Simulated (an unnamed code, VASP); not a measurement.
## Nb2WS2 in VASP and in the unnamed code

```
Nb W S
1.0
     3.23177    0.00000    0.00000
    -1.61589    2.79880    0.00000
     0.00000    0.00000   10.83157
Nb W S
2 1 2
Direct
  0.33333 0.66667 0.19073
  0.66667 0.33333 0.80927
  0.00000 0.00000 0.00000
  0.66667 0.33333 0.33809
  0.33333 0.66667 0.66191
```

Alike in both runs: task relaxation of cell and atoms; functional PBE; k mesh 12 × 12 × 4; occupations gaussian, width 0.1 eV; no spin polarisation.

```csv
,VASP,unnamed code
version,VASP 6.6.1,unnamed code
potentials or method,"VASP PAW PBE potentials, release 64 (Nb_sv, W_sv, S)","scalar-relativistic, plane waves, PAW"
plane-wave cutoff (eV),600,420
valence electrons in the cell,52,52
```

VASP gave:

| Quantity | Value |
| --- | --- |
| gap on the k mesh at the Fermi level, each at its own relaxed structure (eV) | none |
| relaxed volume (Å³/atom) | 19.62 |
| relaxed length of the cell vector where the two differ most in proportion (Å) | 10.950 |

**Question.** What did the unnamed code give for the same quantities?

**Answer.** gap on the k mesh at the Fermi level, each at its own relaxed structure (eV): none; relaxed volume (Å³/atom): 19.57; relaxed length of the cell vector where the two differ most in proportion (Å): 10.899.

A gap of «none» marks a metal or a gap that the smearing closes.

Spin-orbit coupling is off throughout.

How long it took:

- unnamed code: 136 s of wall time on 1 thread of an Arm Neoverse N1, started by `dft run input.yaml --threads 1 --pin off --max-ram 2560MiB --backend cpu --events-out ev --progress --plain --runs-dir out`.

Each run was timed once on a shared host, so it is rough. The unnamed code's time covers its whole relaxation, of 6 steps. The unnamed code was a development build. These times show the scale of the cost.
